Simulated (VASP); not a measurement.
Bi, 1 atom in the cell. Symmetry: Fm-3m, No. 225, cubic system. The conventional cell has a = 5.112 Å, b = 5.112 Å, c = 5.112 Å, α = 90.00°, β = 90.00°, γ = 90.00°. Within 4.7 Å of Bi (site symmetry m-3m) lie 12 Bi at 3.61 Å.  This cell differs from its parent crystal: volume scaled by 1.05.

- Program: VASP 6.6.1
- Task: electric field gradients
- Functional: PBE
- Potentials or basis: VASP PAW PBE potentials, release 64 (Bi_d)
- Cutoff: 520 eV
- k mesh: 16 × 16 × 16
- Occupations: fermi-dirac, width 0.05 eV
- Spin: no spin polarisation
- Dipole correction: no
- Further INCAR settings: ALGO = Normal; EDIFF = 1e-08; NBANDS = 14

Potentials or basis: VASP PAW PBE potentials, release 64 (Bi_d).

Run with:

```console
$ cat potpaw_PBE.64/Bi_d/POTCAR > POTCAR
$ mpirun -np 1 vasp_std > vasp.out
```

Hardware: 1 thread of Intel(R) Xeon(R) 6975P-C (Granite Rapids), with other jobs on the host.

Estimate the wall time of this run.

Run time: 24 s on 1 thread of Intel(R) Xeon(R) 6975P-C (Granite Rapids), with other jobs on the host, peak memory 0.19 GiB. Counts: scf iterations 12, k points 145.
